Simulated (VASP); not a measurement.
# Ga2SiS (C2/m) in VASP: single point with PBE

Aim: the single point of Ga2SiS with PBE.

Program: VASP 6.6.1. These are calculated values, not measurements. Logs are shortened: lines on timing, memory, paths and dates and some standing lists are left out, and cuts for length are marked.

## Step 1: The cell of the first run

It takes space group C2/m (No. 12, monoclinic). Conventional cell: a = 7.000 Å, b = 7.025 Å, c = 4.797 Å, α = 90.00°, β = 118.46°, γ = 90.00°. Within 3.3 Å of Ga (site symmetry -1) lie 2 Si at 2.48 Å and 2 S at 2.81 Å. Within 3.2 Å of Si (site symmetry 2/m) lie 2 S at 2.40 Å and 4 Ga at 2.48 Å. S (site symmetry 2/m) has 2 Si at 2.40 Å and 4 Ga at 2.81 Å within 3.2 Å.

The cell was generated, and may not be a known phase.

## Step 2: Single point, PBE

Input file INCAR:

```
SYSTEM = Ga2SiS
PREC = Accurate
ENCUT = 500
EDIFF = 1E-6
ISMEAR = 0
SIGMA = 0.15
LREAL = .FALSE.
LASPH = .TRUE.
NELM = 120
ALGO = Normal
ISIF = 2
LWAVE = .FALSE.
LCHARG = .TRUE.
GGA = PE
LELF = .TRUE.
LVHAR = .TRUE.
NBANDS = 26
GGA_COMPAT = .FALSE.
```

Input file KPOINTS:

```
Automatic mesh
0
G
  3 3 4
  0 0 0
```

Input file POSCAR:

```
Ga2SiS
1.0
    4.3538741769     -3.5125106305     -0.5475407721
    4.3538741769      3.5125106305     -0.5475407721
   -2.9734958864      0.0000000000      3.7639472709
Ga Si S
2 1 1
Direct
    0.0000000000      0.5000000000      0.0000000000
    0.5000000000      0.0000000000      0.0000000000
    0.0000000000      0.0000000000      0.5000000000
    0.0000000000      0.0000000000      0.0000000000
```

Potentials or basis: VASP PAW PBE potentials, release 64 (Ga_d, Si, S).

On the command line:

```bash
cat potpaw_PBE.64/Ga_d/POTCAR potpaw_PBE.64/Si/POTCAR potpaw_PBE.64/S/POTCAR > POTCAR
mpirun -np 1 vasp_std > vasp.out
```

OUTCAR:

```text
SYSTEM = Ga2SiS
   PREC = Accurate
   ENCUT = 500
   EDIFF = 1E-6
   ISMEAR = 0
   LREAL = .FALSE.
   LASPH = .TRUE.
   NELM = 120
   ISIF = 2
   GGA = PE

 ion  position               nearest neighbor table
   1  0.000  0.500  0.000-   3 2.48   3 2.48   4 2.81   4 2.81
   2  0.500  0.000  0.000-   3 2.48   3 2.48   4 2.81   4 2.81
   3  0.000  0.000  0.500-   4 2.40   4 2.40   1 2.48   2 2.48   1 2.48   2 2.48
   4  0.000  0.000  0.000-   3 2.40   3 2.40   1 2.81   2 2.81   1 2.81   2 2.81

  Warning from LATTYP: Got some problem with cell dimensions!
  Tried to take original basis but could not verify dimensions!
  LATTYP: Found a base centered monoclinic cell.
 ALAT       =     7.0002042800
 B/A-ratio  =     1.0035451795
 C/A-ratio  =     0.6852324791
 COS(beta)  =    -0.4766068020

  Lattice vectors:

 A1 = (  -1.3803782905,   3.5125106305,  -3.2164064988)
 A2 = (  -1.3803782905,  -3.5125106305,  -3.2164064988)
 A3 = (  -2.9734958864,   0.0000000000,   3.7639472709)

Analysis of symmetry for initial positions (statically):
=====================================================================
 Subroutine PRICEL returns:
 Original cell was already a primitive cell.

 Routine SETGRP: Setting up the symmetry group for a
 base centered monoclinic supercell.

 Subroutine GETGRP returns: Found  4 space group operations
 (whereof  4 operations were pure point group operations)
 out of a pool of  4 trial point group operations.

The static configuration has the point symmetry C_2h.

Analysis of symmetry for dynamics (positions and initial velocities):
=====================================================================
 Subroutine PRICEL returns:
 Original cell was already a primitive cell.

 Routine SETGRP: Setting up the symmetry group for a
 base centered monoclinic supercell.

 Subroutine GETGRP returns: Found  4 space group operations
 (whereof  4 operations were pure point group operations)
 out of a pool of  4 trial point group operations.

The dynamic configuration has the point symmetry C_2h.

 Subroutine INISYM returns: Found  4 space group operations
 (whereof  4 operations are pure point group operations),
 and found     1 'primitive' translations

----------------------------------------------------------------------------------------

                                     Primitive cell

  volume of cell :     103.6868

[... 74 lines left out ...]
   ICHARG =      2    charge: 1-file 2-atom 10-const
   ISPIN  =      1    spin polarized calculation?
   LNONCOLLINEAR =      F non collinear calculations
   LSORBIT =      F    spin-orbit coupling
   LASPH  =      T    aspherical Exc in radial PAW
   ENCUT  =  500.0 eV  36.75 Ry    6.06 a.u.  10.25 10.25  8.75*2*pi/ulx,y,z
   NELM   =    120;   NELMIN=  2; NELMDL= -5     # of ELM steps
   EDIFF  = 0.1E-05   stopping-criterion for ELM
   LREAL  =      F    real-space projection
[... 7 lines left out ...]
   TEBEG  =    0.0;   TEEND  =   0.0 temperature during run
   PSTRESS=    0.0 pullay stress
   NELECT =      36.0000    total number of electrons
   NUPDOWN=      -1.0000    fix difference up-down
   EMIN   =  10.00;   EMAX   =-10.00  energy-range for DOS
   EFERMI =   0.00;   METHOD = LEGACY
   ISMEAR =     0;   SIGMA  =   0.15  broadening in eV -4-tet -1-fermi 0-gaus
   EFERMI_NEDOS =   21; number of points for ismear=-14 and -15
   IALGO  =     38    algorithm
   IMIX   =      4    mixing-type and parameters
     AMIX     =   0.40;   BMIX     =  1.00
     AMIX_MAG =   1.60;   BMIX_MAG =  1.00
  volume/ion in A,a.u.               =      25.92       174.93
  Fermi-wavevector in a.u.,A,eV,Ry     =   1.150627  2.174369 18.013326  1.323942
  Thomas-Fermi vector in A             =   2.287290
   LORBIT       =      0    0 simple, 1 ext, 2 COOP (PROOUT), +10 PAW based schemes
   GGA     = PE    functional components
   LHFCALC =     F    Hartree Fock is set to
   AEXX    =    0.0000 exact exchange contribution
   IVDW    =     0    specifies the selected vdW correction
   LEPSILON=     F    determine dielectric tensor
   LRPA    =     F    only Hartree local field effects (RPA)
 non-spin polarized calculation
 Gauss-broadening in eV      SIGMA  =   0.15
  energy-cutoff  :      500.00
  volume of cell :      103.69
 maximum number of plane-waves:      2644
 NGX is ok and might be reduce to    42
   NGX = 21   NGY = 21   NGZ = 17

 number of electron      35.9999981 magnetization

 Free energy of the ion-electron system (eV)
  ---------------------------------------------------
  ext. energy  EPLUGINS =         0.00000000
  ---------------------------------------------------
  free energy    TOTEN  =       -14.41925864 eV

  energy without entropy =      -14.40592161  energy(sigma->0) =      -14.41259012

 E-fermi :   3.2232     XC(G=0):  -8.6040

 val. band max:        3.0825752391   @ k =   0.0000   0.0000   0.2500
 cond. band min:       3.2878481648   @ k =   0.3333   0.0000   0.5000
 fundamental gap:      0.2052729257
 Fermi energy:         3.2231811071

 k-point     1 :       0.0000    0.0000    0.0000
  band No.  band energies     occupation
      1     -12.0020      2.00000
      2     -11.8095      2.00000
      3     -11.7927      2.00000
      4     -11.7700      2.00000
      5     -11.7578      2.00000
      6     -11.7501      2.00000
[... 395 lines left out ...]
     25       9.7923      0.00000
     26       9.8510      0.00000

------------------------ aborting loop because EDIFF is reached ----------------------------------------

  FORCE on cell =-STRESS in cart. coord.  units (eV):
  Direction    XX          YY          ZZ          XY          YZ          ZX
  --------------------------------------------------------------------------------------
  -------------------------------------------------------------------------------------
  Total        0.4486238      0.2347933     -0.1789171      0.0000000      0.0000000     -0.1531017
  in kB        6.9321737      3.6280463     -2.7646428      0.0000000      0.0000000     -2.3657412
  external PRESSURE =       2.5985257 kB  Pullay stress =       0.0000000 kB

 VOLUME and BASIS-vectors are now :
 -----------------------------------------------------------------------------
  energy-cutoff  :      500.00
  volume of cell :      103.69
      direct lattice vectors                 reciprocal lattice vectors
     4.353874177 -3.512510631 -0.547540772     0.127508076 -0.142348324  0.100730620
     4.353874177  3.512510631 -0.547540772     0.127508076  0.142348324  0.100730620
    -2.973495886  0.000000000  3.763947271     0.037097157  0.000000000  0.294985068

 POSITION                                       TOTAL-FORCE (eV/Angst)
 -----------------------------------------------------------------------------------
      2.17694      1.75626     -0.27377        -0.000000     -0.000000     -0.000000
      2.17694     -1.75626     -0.27377         0.000000      0.000000      0.000000
     -1.48675      0.00000      1.88197        -0.000000      0.000000     -0.000000
      0.00000      0.00000      0.00000        -0.000000      0.000000     -0.000000
 -----------------------------------------------------------------------------------
    total drift:                                0.000000      0.000000     -0.000000

  FREE ENERGIE OF THE ION-ELECTRON SYSTEM (eV)
  ---------------------------------------------------
  free  energy   TOTEN  =       -14.4192586354 eV

  energy  without entropy=      -14.4059216064  energy(sigma->0) =      -14.41259012
```

Wall time 61 s (1 thread of Intel Xeon (Emerald Rapids), shared host); peak memory 0.25 GiB.

Results:

```yaml
Free_energy: -14.4193 eV
Pressure: 0.3 GPa
Band_gap_on_the_k_mesh: zero (bands 18 and 19 overlap by 1.16 eV)
```

Caveat: the k points lie up to 0.45 Å⁻¹ apart, too coarse for converged energies and pressures of a metal.

The gap in the log of VASP goes by the Fermi energy; the results here count the filled bands.